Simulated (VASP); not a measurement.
# Si16C16O (a cell with a defect) in VASP: a series of runs

The runs below take Si16C16O (a cell with a defect) through single point, with LDA, PBE.

All numbers are computed with VASP 6.6.1; they aren't measurements. Logs are shortened: lines on timing, memory, paths and dates and some standing lists are left out, and cuts for length are marked.

**1. The cell of the first run**

The cell holds a defect, 33 atoms: a = 7.586 Å, b = 7.586 Å, c = 7.586 Å, α = 109.47°, β = 109.47°, γ = 109.47°.

**2. Single point, LDA**

Input file INCAR:

```
SYSTEM = Si16C16O
  ALGO = Normal
  EDIFF = 1E-6
  ENCUT = 520
  GGA = CA
  GGA_COMPAT = .False.
  ISIF = 2
  ISMEAR = -1
  LASPH = .True.
  LCHARG = .False.
  LREAL = Auto
  LWAVE = .False.
  NBANDS = 89
  NELECT = 136.0
  NELM = 120
  PREC = Accurate
  SIGMA = 0.01
```

Input file KPOINTS:

```
Automatic mesh
0
Gamma
  1 1 1
  0.25 0.25 0.25
```

Input file POSCAR:

```
Si16C16O
1.0
   -4.3797050000      4.3797050000     -4.3797050000
    4.3797050000      4.3797050000      4.3797050000
    4.3797050000     -4.3797050000     -4.3797050000
Si C O
16 16 1
Direct
   -0.0002981000     -0.0043162100      0.7465843100
   -0.0002993600      0.2466190700      0.4956497600
   -0.0002981400      0.4998166000      0.2398226100
   -0.0002986400      0.7398650800     -0.0002173300
    0.2506359300      0.0039475900      0.5039168200
    0.2529009900      0.2488830800      0.2529831300
    0.2397484800      0.4998161400     -0.0002179300
    0.2528988800      0.7530125700      0.7488491400
    0.5038325600      0.0039489100      0.2507186100
    0.4955686200      0.2466176400     -0.0002160800
    0.4955692200      0.4998134500      0.7465823500
    0.5038345000      0.7507513000      0.5039163500
    0.7465020400     -0.0043183700     -0.0002168000
    0.7596607900      0.2597749200      0.7597423200
    0.7465058300      0.4998169900      0.4956503700
    0.7487679500      0.7530149400      0.2529823000
   -0.0002981700     -0.0003779500     -0.0002166400
   -0.0002991000      0.2337338200      0.7336994400
   -0.0002975100      0.4998165200      0.4995850500
   -0.0002981800      0.7659006600      0.2658651000
    0.2497015700     -0.0001839100      0.7497846200
    0.2497014100      0.2498146000      0.4997827900
    0.2657866300      0.4998166800      0.2658623100
    0.2657827100      0.7658973100     -0.0002155800
    0.4998978300      0.0000125500      0.4999802200
    0.4997013400      0.2498163800      0.2497834000
    0.4995078600      0.4998168100     -0.0002177500
    0.4997021900      0.7498146900      0.7497831800
    0.7496997200     -0.0001845100      0.2497828900
    0.7336172000      0.2337312600     -0.0002155900
    0.7336212000      0.4998157500      0.7336990300
    0.7497013600      0.7498167200      0.4997824000
   -0.0002991900      0.4998170700     -0.0002166400
```

Potentials or basis: VASP PAW LDA potentials, release 64 (Si, C, O).

Run with:

```console
cat potpaw_LDA.64/Si/POTCAR potpaw_LDA.64/C/POTCAR potpaw_LDA.64/O/POTCAR > POTCAR
mpirun -np 1 vasp_std > vasp.out
```

OUTCAR:

```text
SYSTEM = Si16C16O
   EDIFF = 1E-6
   ENCUT = 520
   GGA = CA
   ISIF = 2
   ISMEAR = -1
   LASPH = .True.
   LREAL = Auto
   NELECT = 136.0
   NELM = 120
   PREC = Accurate

 ion  position               nearest neighbor table
   1  1.000  0.996  0.747-  18 1.84  21 1.88  32 1.88  17 1.91   5 3.06  16 3.06  10 3.07  15 3.07
                            12 3.07   8 3.07   2 3.11   7 3.12  14 3.12  13 3.14   6 3.14
   2  1.000  0.247  0.496-  18 1.84  29 1.88  22 1.88  19 1.91  16 3.06   5 3.06  13 3.07   6 3.07
                             9 3.07  11 3.07   1 3.11   7 3.12  14 3.12  15 3.14   8 3.14
   3  1.000  0.500  0.240-  33 1.82  30 1.96  20 1.96  23 1.96  19 1.97  14 2.97   7 2.97   4 2.97
                             5 3.12  16 3.12  12 3.12   6 3.12  10 3.12  13 3.12
   4  1.000  0.740  1.000-  33 1.82  24 1.96  20 1.96  31 1.96  17 1.97   3 2.97  14 2.97   7 2.97
                             8 3.12   9 3.12  11 3.12  15 3.12  16 3.12   5 3.12
   5  0.251  0.004  0.504-  20 1.84  21 1.88  22 1.88  25 1.91   1 3.06   2 3.06  11 3.07  10 3.07
                             8 3.07   6 3.07  16 3.11   3 3.12   4 3.12   9 3.14  12 3.14
   6  0.253  0.249  0.253-  23 1.84  22 1.88  26 1.88  17 1.91  11 3.06  15 3.06   9 3.07  10 3.07
                             2 3.07   5 3.07  12 3.11   3 3.12   7 3.12   1 3.14  13 3.14
   7  0.240  0.500  1.000-  33 1.82  23 1.96  24 1.96  18 1.96  27 1.97   3 2.97  14 2.97   4 2.97
                             8 3.12   2 3.12   1 3.12   9 3.12   6 3.12  12 3.12
   8  0.253  0.753  0.749-  24 1.84  21 1.88  28 1.88  19 1.91  13 3.06  10 3.06   5 3.07   1 3.07
                            12 3.07  11 3.07   9 3.11   7 3.12   4 3.12  15 3.14   2 3.14
   9  0.504  0.004  0.251-  24 1.84  26 1.88  29 1.88  25 1.91  10 3.06  13 3.06   6 3.07  15 3.07
[... 18 lines left out ...]
  20  1.000  0.766  0.266-   5 1.84  16 1.84   4 1.96   3 1.96
  21  0.250  1.000  0.750-   1 1.88  10 1.88   5 1.88   8 1.88
  22  0.250  0.250  0.500-  11 1.88   6 1.88   5 1.88   2 1.88
[... 9 lines left out ...]
  32  0.750  0.750  0.500-  16 1.88  12 1.88   1 1.88  15 1.88
  33  1.000  0.500  1.000-   3 1.82  14 1.82   4 1.82   7 1.82

  LATTYP: Found a body centered cubic cell.
 ALAT       =     8.7594100000

  Lattice vectors:

 A1 = (  -4.3797050000,   4.3797050000,  -4.3797050000)
 A2 = (   4.3797050000,   4.3797050000,   4.3797050000)
 A3 = (   4.3797050000,  -4.3797050000,  -4.3797050000)

Analysis of symmetry for initial positions (statically):
=====================================================================
 Subroutine PRICEL returns:
 Original cell was already a primitive cell.

 Routine SETGRP: Setting up the symmetry group for a
 body centered cubic supercell.

 Subroutine GETGRP returns: Found 24 space group operations
 (whereof  1 operations were pure point group operations)
 out of a pool of 48 trial point group operations.

The static configuration has the point symmetry C_1 .
 The point group associated with its full space group is T_d .

Analysis of symmetry for dynamics (positions and initial velocities):
=====================================================================
 Subroutine PRICEL returns:
 Original cell was already a primitive cell.

 Routine SETGRP: Setting up the symmetry group for a
 body centered cubic supercell.

 Subroutine GETGRP returns: Found 24 space group operations
 (whereof  1 operations were pure point group operations)
 out of a pool of 48 trial point group operations.

The dynamic configuration has the point symmetry C_1 .
 The point group associated with its full space group is T_d .

 Subroutine INISYM returns: Found 24 space group operations
 (whereof  1 operations are pure point group operations),
 and found     1 'primitive' translations

----------------------------------------------------------------------------------------

                                     Primitive cell

  volume of cell :     336.0428

  direct lattice vectors                    reciprocal lattice vectors
    -4.379705000  4.379705000 -4.379705000     0.000000000  0.114162940 -0.114162940
     4.379705000  4.379705000  4.379705000     0.114162940  0.114162940  0.000000000
     4.379705000 -4.379705000 -4.379705000     0.114162940  0.000000000 -0.114162940

  length of vectors
     7.585871582  7.585871582  7.585871582     0.161450778  0.161450778  0.161450778

  position of ions in fractional coordinates (direct lattice)
     0.999701900  0.995683790  0.746584310
     0.999700640  0.246619070  0.495649760
     0.999701860  0.499816600  0.239822610
     0.999701360  0.739865080  0.999782670
     0.250635930  0.003947590  0.503916820
     0.252900990  0.248883080  0.252983130
[... 25 lines left out ...]
     0.749701360  0.749816720  0.499782400
     0.999700810  0.499817070  0.999783360

  ion indices of the primitive-cell ions
   primitive index   ion index
                 1           1
                 2           2
                 3           3
                 4           4
                 5           5
                 6           6
[... 25 lines left out ...]
                32          32
                33          33

----------------------------------------------------------------------------------------

 KPOINTS: Automatic mesh

Automatic generation of k-mesh.
 Grid dimensions read from file:
 generate k-points for:    1    1    1

 Generating k-lattice:

  Cartesian coordinates                     Fractional coordinates (reciprocal lattice)
     0.000000000  0.114162940 -0.114162940     1.000000000  0.000000000  0.000000000
     0.114162940  0.114162940  0.000000000     0.000000000  1.000000000  0.000000000
     0.114162940  0.000000000 -0.114162940     0.000000000  0.000000000  1.000000000

  Length of vectors
     0.161450778  0.161450778  0.161450778

  Shift w.r.t. Gamma in fractional coordinates (k-lattice)
     0.250000000  0.250000000  0.250000000

 Subroutine IBZKPT returns following result:
 ===========================================

 Found      1 irreducible k-points:

 Following reciprocal coordinates:
            Coordinates               Weight
  0.250000  0.250000  0.250000      2.000000
   k-points           NKPTS =      1   k-points in BZ     NKDIM =      1   number of bands    NBANDS=     89
   number of dos      NEDOS =    301   number of ions     NIONS =     33
   total plane-waves  NPLWV = 175616
   dimension x,y,z NGX =    56 NGY =   56 NGZ =   56
   dimension x,y,z NGXF=   112 NGYF=  112 NGZF=  112
   ions per type =              16  16   1
   NGX,Y,Z   is equivalent  to a cutoff of  12.27, 12.27, 12.27 a.u.
   NGXF,Y,Z  is equivalent  to a cutoff of  24.55, 24.55, 24.55 a.u.
 SYSTEM =  Si16C16O
   PREC   = accura    normal or accurate (medium, high low for compatibility)
   ISTART =      0    job   : 0-new  1-cont  2-samecut
   ICHARG =      2    charge: 1-file 2-atom 10-const
   ISPIN  =      1    spin polarized calculation?
   LNONCOLLINEAR =      F non collinear calculations
   LSORBIT =      F    spin-orbit coupling
   LASPH  =      T    aspherical Exc in radial PAW
   ENCUT  =  520.0 eV  38.22 Ry    6.18 a.u.  14.10 14.10 14.10*2*pi/ulx,y,z
   NELM   =    120;   NELMIN=  2; NELMDL= -5     # of ELM steps
   EDIFF  = 0.1E-05   stopping-criterion for ELM
   LREAL  =      T    real-space projection
   EDIFFG = 0.1E-04   stopping-criterion for IOM
   NSW    =      0    number of steps for IOM
   IBRION =     -1    ionic relax: 0-MD 1-quasi-New 2-CG
   NFREE  =      0    steps in history (QN), initial steepest desc. (CG)
   ISIF   =      2    stress and relaxation
   ISYM   =      2    0-nonsym 1-usesym 2-fastsym
   POTIM  = 0.5000    time-step for ionic-motion
   TEBEG  =    0.0;   TEEND  =   0.0 temperature during run
   PSTRESS=    0.0 pullay stress
   NELECT =     136.0000    total number of electrons
   NUPDOWN=      -1.0000    fix difference up-down
   EMIN   =  10.00;   EMAX   =-10.00  energy-range for DOS
   EFERMI =   0.00;   METHOD = LEGACY
   ISMEAR =    -1;   SIGMA  =   0.01  broadening in eV -4-tet -1-fermi 0-gaus
   EFERMI_NEDOS =   21; number of points for ismear=-14 and -15
   IALGO  =     38    algorithm
   IMIX   =      4    mixing-type and parameters
     AMIX     =   0.40;   BMIX     =  1.00
     AMIX_MAG =   1.60;   BMIX_MAG =  1.00
  volume/ion in A,a.u.               =      10.18        68.72
  Fermi-wavevector in a.u.,A,eV,Ry     =   1.210941  2.288346 19.951282  1.466378
  Thomas-Fermi vector in A             =   2.346472
   LORBIT       =      0    0 simple, 1 ext, 2 COOP (PROOUT), +10 PAW based schemes
   GGA     = CA    functional components
   LHFCALC =     F    Hartree Fock is set to
   AEXX    =    0.0000 exact exchange contribution
   IVDW    =     0    specifies the selected vdW correction
   LEPSILON=     F    determine dielectric tensor
   LRPA    =     F    only Hartree local field effects (RPA)
 non-spin polarized calculation
  energy-cutoff  :      520.00
  volume of cell :      336.04
 maximum number of plane-waves:      9024
 NGX is ok and might be reduce to    56

 number of electron     135.9999985 magnetization

 Free energy of the ion-electron system (eV)
  ---------------------------------------------------
  ext. energy  EPLUGINS =         0.00000000
  ---------------------------------------------------
  free energy    TOTEN  =      -250.82826486 eV

  energy without entropy =     -250.82826486  energy(sigma->0) =     -250.82826486

 E-fermi :   8.2051     XC(G=0): -11.6586

 val. band max:        7.9108126005   @ k =   0.2500   0.2500   0.2500
 cond. band min:      11.5715695431   @ k =   0.2500   0.2500   0.2500
 fundamental gap:      3.6607569426
 Fermi energy:         8.2051447868

 k-point     1 :       0.2500    0.2500    0.2500
  band No.  band energies     occupation
      1     -12.5098      2.00000
      2      -6.0943      2.00000
      3      -6.0943      2.00000
      4      -6.0941      2.00000
      5      -5.0844      2.00000
      6      -3.5150      2.00000
[... 72 lines left out ...]
     79      12.2900      0.00000
     80      13.5578      0.00000
 [bands above 80 left out]

------------------------ aborting loop because EDIFF is reached ----------------------------------------

  FORCE on cell =-STRESS in cart. coord.  units (eV):
  Direction    XX          YY          ZZ          XY          YZ          ZX
  --------------------------------------------------------------------------------------
  -------------------------------------------------------------------------------------
  Total       20.4033453     20.4033453     20.4033453     -0.0000000      0.0000000      0.0000000
  in kB       97.2786185     97.2786185     97.2786185     -0.0000000      0.0000000      0.0000000
  external PRESSURE =      97.2786185 kB  Pullay stress =       0.0000000 kB

 VOLUME and BASIS-vectors are now :
 -----------------------------------------------------------------------------
  energy-cutoff  :      520.00
  volume of cell :      336.04
      direct lattice vectors                 reciprocal lattice vectors
    -4.379705000  4.379705000 -4.379705000     0.000000000  0.114162940 -0.114162940
     4.379705000  4.379705000  4.379705000     0.114162940  0.114162940  0.000000000
     4.379705000 -4.379705000 -4.379705000     0.114162940  0.000000000 -0.114162940

 POSITION                                       TOTAL-FORCE (eV/Angst)
 -----------------------------------------------------------------------------------
      3.25222      5.46938     -3.28742         0.006376      0.015063      0.015063
     -1.12748      3.28771     -5.46907         0.006376     -0.015063     -0.015063
     -1.13900      5.51710     -3.23970        -0.084854      0.084854      0.084854
      3.24075      3.24003     -5.51676        -0.084854     -0.084854     -0.084854
      1.12658     -1.09201     -3.28743        -0.006376     -0.015063      0.015063
      1.09039      1.08967     -1.12559         0.015063      0.015063      0.006376
[... 25 lines left out ...]
      2.18940      4.37855     -2.18839         0.000000     -0.000000     -0.000000
      2.18941      2.18869     -6.56810         0.000000     -0.000000     -0.000000
 -----------------------------------------------------------------------------------
    total drift:                                0.055077     -0.006291      0.031068

  FREE ENERGIE OF THE ION-ELECTRON SYSTEM (eV)
  ---------------------------------------------------
  free  energy   TOTEN  =      -250.8282648574 eV

  energy  without entropy=     -250.8282648574  energy(sigma->0) =     -250.82826486
```

It took 44 s on 1 thread of Intel Xeon (Emerald Rapids), shared host; peak memory 0.33 GiB.

Results:

- Free energy: -250.8283 eV
- Largest force: 0.147 eV/Å

Forces on the atoms (eV/Å):
```
Si   0.006  0.015  0.015
Si   0.006 -0.015 -0.015
Si  -0.085  0.085  0.085
Si  -0.085 -0.085 -0.085
Si  -0.006 -0.015  0.015
Si   0.015  0.015  0.006
Si   0.085 -0.085  0.085
Si   0.015 -0.006 -0.015
Si  -0.015 -0.006  0.015
Si  -0.015  0.006 -0.015
Si  -0.015  0.015 -0.006
Si  -0.015 -0.015  0.006
Si   0.015  0.006  0.015
Si   0.085  0.085 -0.085
Si   0.015 -0.015 -0.006
Si  -0.006  0.015 -0.015
C    0.007  0.007  0.007
C    0.012  0.000  0.000
C    0.007 -0.007 -0.007
C   -0.012  0.000  0.000
C    0.000  0.000  0.000
C    0.000  0.000  0.000
C    0.000  0.000  0.012
C    0.000 -0.012  0.000
C   -0.007 -0.007  0.007
C    0.000  0.000  0.000
C   -0.007  0.007 -0.007
C    0.000  0.000  0.000
C    0.000  0.000  0.000
C    0.000  0.012  0.000
C    0.000  0.000 -0.012
C    0.000  0.000  0.000
O    0.000  0.000  0.000
```

Levels at points of the mesh, in eV from the Fermi level:
| k point | band 65 | band 66 | band 67 | band 68 | band 69 | band 70 | band 71 | band 72 |
| --- | --- | --- | --- | --- | --- | --- | --- | --- |
| (0.25, 0.25, 0.25) | -0.72 | -0.29 | -0.29 | -0.29 | 3.37 | 3.37 | 3.37 | 3.42 |

Caveat: the k points lie up to 1.01 Å⁻¹ apart, too coarse for converged energies, forces and pressures; the cell carries a net charge on a neutralising background, which shifts energy and pressure; the cell is charged against a uniform background, so pressure and absolute levels hang on convention.

**3. Single point, LDA**

Input file INCAR:

```
SYSTEM = Si16C16O
ALGO = Normal ; EDIFF = 1E-6
ENCUT = 520 ; GGA = CA
GGA_COMPAT = .False. ; ISIF = 2
ISMEAR = -1 ; LASPH = .True.
LCHARG = .False. ; LREAL = Auto
LWAVE = .False. ; NBANDS = 89
NELECT = 136.0 ; NELM = 120
PREC = Accurate ; SIGMA = 0.01
```

KPOINTS is that of step 2.

Input file POSCAR:

```
Si16C16O
1.0
   -4.3797050000      4.3797050000     -4.3797050000
    4.3797050000      4.3797050000      4.3797050000
    4.3797050000     -4.3797050000     -4.3797050000
Si C O
16 16 1
Direct
   -0.0002958900     -0.0004311200      0.7427252900
   -0.0003026800      0.2527342500      0.4868616600
   -0.0002956700      0.4927568500      0.2468626800
   -0.0002989800      0.7485770700     -0.0063186800
    0.2528706700      0.0017835400      0.5000488800
    0.2397083500      0.2527496700      0.2468662800
    0.2528768100      0.5059317200     -0.0040974400
    0.2506680300      0.7568876000      0.7510011400
    0.4955806000     -0.0004156800      0.2468713400
    0.4955656600      0.2527368700     -0.0063079500
    0.5038236500      0.5037012300      0.7509926700
    0.5038438400      0.7568775100      0.4978315100
    0.7596850300      0.0127290600      0.0068462200
    0.7465240500      0.2527549000      0.7427270100
    0.7487345300      0.5059197100      0.5000329900
    0.7465292800      0.7486160600      0.2468771600
   -0.0003002200     -0.0133128900     -0.0191892900
   -0.0002988800      0.2527446300      0.7467575900
   -0.0003022400      0.5188203300      0.5129256600
   -0.0003009500      0.7526421400      0.2468648200
    0.2497034800      0.0027396300      0.7468765400
    0.2657640900      0.2527384500      0.5129258400
    0.2657626700      0.5188053300      0.2468600800
    0.2497326000      0.7527758800     -0.0031305700
    0.4996981800      0.0027444300      0.4968684100
    0.4995982600      0.2527462100      0.2468664200
    0.4997031500      0.5027444700     -0.0031315300
    0.4998076600      0.7528482400      0.7469693500
    0.7336395500     -0.0133220400      0.2468645400
    0.7336472900      0.2527461600     -0.0192002000
    0.7496691100      0.5027419800      0.7468361200
    0.7497047200      0.7527411300      0.4968754700
   -0.0002862100      0.2527671100      0.2468895300
```

Potentials or basis: VASP PAW LDA potentials, release 64 (Si, C, O).

Run with:

```console
cat potpaw_LDA.64/Si/POTCAR potpaw_LDA.64/C/POTCAR potpaw_LDA.64/O/POTCAR > POTCAR
mpirun -np 1 vasp_std > vasp.out
```

Wall time 1.7 min (1 thread of Intel Xeon (Emerald Rapids), shared host); peak memory 0.32 GiB.

Results (log left out):

| Item | Value |
| --- | --- |
| Free energy | -250.8263 eV |
| Largest force | 0.142 eV/Å |

Forces in eV/Å, atoms in the order of the input:
```
Si   0.002 -0.018 -0.017
Si  -0.082  0.082  0.082
Si  -0.078 -0.079 -0.078
Si   0.006  0.028  0.029
Si   0.019  0.018  0.005
Si   0.078 -0.077  0.085
Si   0.020  0.003 -0.018
Si  -0.004 -0.018  0.027
Si  -0.020  0.002 -0.022
Si  -0.020  0.027  0.003
Si  -0.019 -0.023  0.004
Si  -0.020  0.002  0.027
Si   0.079  0.085 -0.077
Si   0.020 -0.017  0.003
Si  -0.002  0.024 -0.017
Si   0.018  0.004  0.020
C   -0.004 -0.006 -0.005
C    0.001 -0.003 -0.003
C    0.001 -0.005 -0.006
C    0.000 -0.003 -0.004
C    0.001  0.000 -0.003
C    0.000 -0.001  0.001
C    0.000 -0.004 -0.005
C    0.000 -0.007 -0.004
C    0.000 -0.002 -0.005
C    0.000 -0.002 -0.003
C    0.001 -0.002 -0.004
C    0.001 -0.004 -0.004
C   -0.001  0.005  0.000
C    0.002 -0.006 -0.007
C    0.001 -0.002 -0.009
C    0.001 -0.001 -0.002
O   -0.001 -0.001  0.004
```

Levels at points of the mesh, in eV from the Fermi level:
| k point | band 66 | band 67 | band 68 | band 69 | band 70 | band 71 |
| --- | --- | --- | --- | --- | --- | --- |
| (0.25, 0.25, 0.25) | -0.27 | -0.27 | -0.27 | 3.39 | 3.39 | 3.39 |

Caveat: the k points lie up to 1.01 Å⁻¹ apart, too coarse for converged energies, forces and pressures; the cell carries a net charge on a neutralising background, which shifts energy and pressure; the cell is charged against a uniform background, so pressure and absolute levels hang on convention.

[end of part 1 of 2]
